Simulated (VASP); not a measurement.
# CoSi (P2_13) in VASP: single point with PBE

Aim: the single point of CoSi with PBE.

Program: VASP 6.6.1. These are calculated values, not measurements. Logs are shortened: lines on timing, memory, paths and dates and some standing lists are left out, and cuts for length are marked.

### Step 1. The cell of the first run

Symmetry: P2_13, No. 198, cubic system. The conventional cell has a = 4.431 Å, b = 4.431 Å, c = 4.431 Å, α = 90.00°, β = 90.00°, γ = 90.00°. Within 3.1 Å of Co (site symmetry 3) lie 7 Si at 2.32 to 2.43 Å and 6 Co at 2.72 Å. Si (site symmetry 3) has 7 Co at 2.32 to 2.43 Å and 6 Si at 2.74 Å within 3.1 Å.

### Step 2. Single point, PBE

Input file INCAR:

```
ALGO = Normal ; EDIFF = 1E-6
ENCUT = 600 ; GGA = PE
GGA_COMPAT = F ; ISIF = 2
ISMEAR = 0 ; LASPH = T
LCHARG = F ; LREAL = F
LWAVE = F ; NBANDS = 36
NELM = 120 ; PREC = Accurate
SIGMA = 0.05
```

Input file KPOINTS:

```
k-points
0
Gamma
  12 12 12
```

Input file POSCAR:

```
CoSi
1.0
    4.4305002251      0.0000000000      0.0000000000
    0.0000000000      4.4305002251      0.0000000000
    0.0000000000      0.0000000000      4.4305002251
Co Si
4 4
Direct
    0.1450290730      0.1450290730      0.1450290730
    0.3549709270      0.8549709270      0.6450290730
    0.6450290730      0.3549709270      0.8549709270
    0.8549709270      0.6450290730      0.3549709270
    0.8431891286      0.8431891286      0.8431891286
    0.6568108714      0.1568108714      0.3431891286
    0.3431891286      0.6568108714      0.1568108714
    0.1568108714      0.3431891286      0.6568108714
```

Potentials or basis: VASP PAW PBE potentials, release 64 (Co, Si).

Started as:

```sh
$ cat potpaw_PBE.64/Co/POTCAR potpaw_PBE.64/Si/POTCAR > POTCAR
$ mpirun -np 1 vasp_std > vasp.out
```

OUTCAR:

```text
EDIFF = 1E-6
   ENCUT = 600
   GGA = PE
   ISIF = 2
   ISMEAR = 0
   LASPH = T
   LREAL = F
   NELM = 120
   PREC = Accurate

 ion  position               nearest neighbor table
   1  0.145  0.145  0.145-   5 2.32   6 2.34   7 2.34   8 2.34   7 2.43   8 2.43   6 2.43   3 2.72
                             4 2.72   2 2.72   2 2.72   4 2.72   3 2.72
   2  0.355  0.855  0.645-   6 2.32   5 2.34   7 2.34   8 2.34   7 2.43   8 2.43   5 2.43   1 2.72
                             1 2.72   3 2.72   3 2.72   4 2.72   4 2.72
   3  0.645  0.355  0.855-   7 2.32   6 2.34   5 2.34   8 2.34   8 2.43   6 2.43   5 2.43   1 2.72
                             4 2.72   2 2.72   2 2.72   4 2.72   1 2.72
   4  0.855  0.645  0.355-   8 2.32   6 2.34   7 2.34   5 2.34   6 2.43   5 2.43   7 2.43   1 2.72
                             3 2.72   2 2.72   1 2.72   2 2.72   3 2.72
   5  0.843  0.843  0.843-   1 2.32   2 2.34   3 2.34   4 2.34   3 2.43   4 2.43   2 2.43   6 2.74
                             7 2.74   8 2.74   6 2.74   8 2.74   7 2.74
   6  0.657  0.157  0.343-   2 2.32   1 2.34   3 2.34   4 2.34   3 2.43   4 2.43   1 2.43   8 2.74
                             5 2.74   5 2.74   7 2.74   7 2.74   8 2.74
   7  0.343  0.657  0.157-   3 2.32   2 2.34   1 2.34   4 2.34   4 2.43   2 2.43   1 2.43   8 2.74
                             5 2.74   8 2.74   6 2.74   6 2.74   5 2.74
   8  0.157  0.343  0.657-   4 2.32   2 2.34   3 2.34   1 2.34   2 2.43   1 2.43   3 2.43   7 2.74
                             5 2.74   7 2.74   5 2.74   6 2.74   6 2.74

  LATTYP: Found a simple cubic cell.
 ALAT       =     4.4305002251

  Lattice vectors:

 A1 = (   4.4305002251,   0.0000000000,   0.0000000000)
 A2 = (   0.0000000000,   4.4305002251,   0.0000000000)
 A3 = (   0.0000000000,   0.0000000000,   4.4305002251)

Analysis of symmetry for initial positions (statically):
=====================================================================
 Subroutine PRICEL returns:
 Original cell was already a primitive cell.

 Routine SETGRP: Setting up the symmetry group for a
 simple cubic supercell.

 Subroutine GETGRP returns: Found 12 space group operations
 (whereof  3 operations were pure point group operations)
 out of a pool of 48 trial point group operations.

The static configuration has the point symmetry C_3 .
 The point group associated with its full space group is T   .

Analysis of symmetry for dynamics (positions and initial velocities):
=====================================================================
 Subroutine PRICEL returns:
 Original cell was already a primitive cell.

 Routine SETGRP: Setting up the symmetry group for a
 simple cubic supercell.

 Subroutine GETGRP returns: Found 12 space group operations
 (whereof  3 operations were pure point group operations)
 out of a pool of 48 trial point group operations.

The dynamic configuration has the point symmetry C_3 .
 The point group associated with its full space group is T   .

 Subroutine INISYM returns: Found 12 space group operations
 (whereof  3 operations are pure point group operations),
 and found     1 'primitive' translations

----------------------------------------------------------------------------------------

                                     Primitive cell

  volume of cell :      86.9678

  direct lattice vectors                    reciprocal lattice vectors
     4.430500225  0.000000000  0.000000000     0.225708148  0.000000000  0.000000000
     0.000000000  4.430500225  0.000000000     0.000000000  0.225708148  0.000000000
     0.000000000  0.000000000  4.430500225     0.000000000  0.000000000  0.225708148

  length of vectors
     4.430500225  4.430500225  4.430500225     0.225708148  0.225708148  0.225708148

  position of ions in fractional coordinates (direct lattice)
     0.145029073  0.145029073  0.145029073
     0.354970927  0.854970927  0.645029073
     0.645029073  0.354970927  0.854970927
     0.854970927  0.645029073  0.354970927
     0.843189129  0.843189129  0.843189129
     0.656810871  0.156810871  0.343189129
     0.343189129  0.656810871  0.156810871
     0.156810871  0.343189129  0.656810871

  ion indices of the primitive-cell ions
   primitive index   ion index
                 1           1
                 2           2
                 3           3
                 4           4
                 5           5
                 6           6
                 7           7
                 8           8

----------------------------------------------------------------------------------------

 KPOINTS: k-points

Automatic generation of k-mesh.
 Grid dimensions read from file:
 generate k-points for:   12   12   12

 Generating k-lattice:

  Cartesian coordinates                     Fractional coordinates (reciprocal lattice)
     0.018809012  0.000000000  0.000000000     0.083333333  0.000000000  0.000000000
     0.000000000  0.018809012  0.000000000     0.000000000  0.083333333  0.000000000
     0.000000000  0.000000000  0.018809012     0.000000000  0.000000000  0.083333333

  Length of vectors
     0.018809012  0.018809012  0.018809012

  Shift w.r.t. Gamma in fractional coordinates (k-lattice)
     0.000000000  0.000000000  0.000000000

 Subroutine IBZKPT returns following result:
 ===========================================

 Found    119 irreducible k-points:

 Following reciprocal coordinates:
            Coordinates               Weight
  0.000000  0.000000  0.000000      1.000000
  0.083333  0.000000  0.000000      6.000000
  0.166667  0.000000  0.000000      6.000000
  0.250000  0.000000  0.000000      6.000000
  0.333333  0.000000  0.000000      6.000000
  0.416667  0.000000  0.000000      6.000000
[... 16 lines left out ...]
 -0.166667  0.333333  0.000000     12.000000
  0.416667  0.166667  0.000000     12.000000
 [... further k-points ...]
   k-points           NKPTS =    119   k-points in BZ     NKDIM =    119   number of bands    NBANDS=     36
   number of dos      NEDOS =    301   number of ions     NIONS =      8
   total plane-waves  NPLWV =  46656
   dimension x,y,z NGX =    36 NGY =   36 NGZ =   36
   dimension x,y,z NGXF=    72 NGYF=   72 NGZF=   72
   ions per type =               4   4
   NGX,Y,Z   is equivalent  to a cutoff of  13.51, 13.51, 13.51 a.u.
   NGXF,Y,Z  is equivalent  to a cutoff of  27.02, 27.02, 27.02 a.u.
 SYSTEM =  unknown system
   PREC   = accura    normal or accurate (medium, high low for compatibility)
   ISTART =      0    job   : 0-new  1-cont  2-samecut
   ICHARG =      2    charge: 1-file 2-atom 10-const
   ISPIN  =      1    spin polarized calculation?
   LNONCOLLINEAR =      F non collinear calculations
   LSORBIT =      F    spin-orbit coupling
   LASPH  =      T    aspherical Exc in radial PAW
   ENCUT  =  600.0 eV  44.10 Ry    6.64 a.u.   8.85  8.85  8.85*2*pi/ulx,y,z
   NELM   =    120;   NELMIN=  2; NELMDL= -5     # of ELM steps
   EDIFF  = 0.1E-05   stopping-criterion for ELM
   LREAL  =      F    real-space projection
   EDIFFG = 0.1E-04   stopping-criterion for IOM
   NSW    =      0    number of steps for IOM
   IBRION =     -1    ionic relax: 0-MD 1-quasi-New 2-CG
   NFREE  =      0    steps in history (QN), initial steepest desc. (CG)
   ISIF   =      2    stress and relaxation
   ISYM   =      2    0-nonsym 1-usesym 2-fastsym
   POTIM  = 0.5000    time-step for ionic-motion
   TEBEG  =    0.0;   TEEND  =   0.0 temperature during run
   PSTRESS=    0.0 pullay stress
   NELECT =      52.0000    total number of electrons
   NUPDOWN=      -1.0000    fix difference up-down
   EMIN   =  10.00;   EMAX   =-10.00  energy-range for DOS
   EFERMI =   0.00;   METHOD = LEGACY
   ISMEAR =     0;   SIGMA  =   0.05  broadening in eV -4-tet -1-fermi 0-gaus
   EFERMI_NEDOS =   21; number of points for ismear=-14 and -15
   IALGO  =     38    algorithm
   IMIX   =      4    mixing-type and parameters
     AMIX     =   0.40;   BMIX     =  1.00
     AMIX_MAG =   1.60;   BMIX_MAG =  1.00
  volume/ion in A,a.u.               =      10.87        73.36
  Fermi-wavevector in a.u.,A,eV,Ry     =   1.379187  2.606286 25.880417  1.902157
  Thomas-Fermi vector in A             =   2.504180
   LORBIT       =      0    0 simple, 1 ext, 2 COOP (PROOUT), +10 PAW based schemes
   GGA     = PE    functional components
   LHFCALC =     F    Hartree Fock is set to
   AEXX    =    0.0000 exact exchange contribution
   IVDW    =     0    specifies the selected vdW correction
   LEPSILON=     F    determine dielectric tensor
   LRPA    =     F    only Hartree local field effects (RPA)
 non-spin polarized calculation
 Gauss-broadening in eV      SIGMA  =   0.05
  energy-cutoff  :      600.00
  volume of cell :       86.97
 maximum number of plane-waves:      2945
   NGX = 17   NGY = 17   NGZ = 17

 number of electron      52.0000004 magnetization

 Free energy of the ion-electron system (eV)
  ---------------------------------------------------
  ext. energy  EPLUGINS =         0.00000000
  ---------------------------------------------------
  free energy    TOTEN  =       -54.74830329 eV

  energy without entropy =      -54.74636705  energy(sigma->0) =      -54.74733517

 E-fermi :  12.0970     XC(G=0): -12.8681

 val. band max:       12.0963119773   @ k =   0.0833   0.0833   0.0000
 cond. band min:      12.1004488446   @ k =   0.5000   0.4167   0.4167
 fundamental gap:      0.0041368673
 Fermi energy:        12.0970491257

 k-point     1 :       0.0000    0.0000    0.0000
  band No.  band energies     occupation
      1      -1.5627      2.00000
      2       3.9322      2.00000
      3       3.9322      2.00000
      4       3.9322      2.00000
      5       6.6329      2.00000
      6       6.6329      2.00000
[... 28 lines left out ...]
     35      15.6808      0.00000
     36      16.9749      0.00000

 k-point     2 :       0.0833    0.0000    0.0000
  band No.  band energies     occupation
      1      -1.5109      2.00000
      2       3.4304      2.00000
      3       3.9654      2.00000
      4       4.3311      2.00000
      5       6.3143      2.00000
      6       6.6648      2.00000
[... 850 lines left out ...]
 k-point    24 :       0.4167    0.1667    0.0000
  band No.  band energies     occupation
      1      -0.1098      2.00000
      2       0.9954      2.00000
      3       4.0404      2.00000
      4       4.7773      2.00000
      5       6.2695      2.00000
      6       6.5136      2.00000
[... 28 lines left out ...]
     35      16.4941      0.00000
     36      18.2814      0.00000

 [... further k-points ...]

------------------------ aborting loop because EDIFF is reached ----------------------------------------

  FORCE on cell =-STRESS in cart. coord.  units (eV):
  Direction    XX          YY          ZZ          XY          YZ          ZX
  --------------------------------------------------------------------------------------
  -------------------------------------------------------------------------------------
  Total       -0.0635016     -0.0635016     -0.0635016     -0.0000000      0.0000000     -0.0000000
  in kB       -1.1698691     -1.1698691     -1.1698691     -0.0000000      0.0000000     -0.0000000
  external PRESSURE =      -1.1698691 kB  Pullay stress =       0.0000000 kB

 VOLUME and BASIS-vectors are now :
 -----------------------------------------------------------------------------
  energy-cutoff  :      600.00
  volume of cell :       86.97
      direct lattice vectors                 reciprocal lattice vectors
     4.430500225  0.000000000  0.000000000     0.225708148  0.000000000  0.000000000
     0.000000000  4.430500225  0.000000000     0.000000000  0.225708148  0.000000000
     0.000000000  0.000000000  4.430500225     0.000000000  0.000000000  0.225708148

 POSITION                                       TOTAL-FORCE (eV/Angst)
 -----------------------------------------------------------------------------------
      0.64255      0.64255      0.64255         0.001567      0.001567      0.001567
      1.57270      3.78795      2.85780        -0.001567     -0.001567      0.001567
      2.85780      1.57270      3.78795         0.001567     -0.001567     -0.001567
      3.78795      2.85780      1.57270        -0.001567      0.001567     -0.001567
      3.73575      3.73575      3.73575         0.000745      0.000745      0.000745
      2.91000      0.69475      1.52050        -0.000745     -0.000745      0.000745
      1.52050      2.91000      0.69475         0.000745     -0.000745     -0.000745
      0.69475      1.52050      2.91000        -0.000745      0.000745     -0.000745
 -----------------------------------------------------------------------------------
    total drift:                               -0.000000      0.000000      0.000000

  FREE ENERGIE OF THE ION-ELECTRON SYSTEM (eV)
  ---------------------------------------------------
  free  energy   TOTEN  =       -54.7483032908 eV

  energy  without entropy=      -54.7463670484  energy(sigma->0) =      -54.74733517
```

Wall time 10 min (1 thread of Intel Xeon 8259CL, shared host); peak memory 0.46 GiB.

What came out:

- Free energy: -54.7483 eV
- Pressure: -0.1 GPa
- Band gap on the k mesh: zero (bands 26 and 27 overlap by 0.21 eV)

Forces on the atoms (eV/Å):
```
Co   0.002  0.002  0.002
Co  -0.002 -0.002  0.002
Co   0.002 -0.002 -0.002
Co  -0.002  0.002 -0.002
Si   0.001  0.001  0.001
Si  -0.001 -0.001  0.001
Si   0.001 -0.001 -0.001
Si  -0.001  0.001 -0.001
```

Caveat: the run has no spin polarisation. Spin polarisation is off, so any magnetic state and its effect on volume and gap are missing.
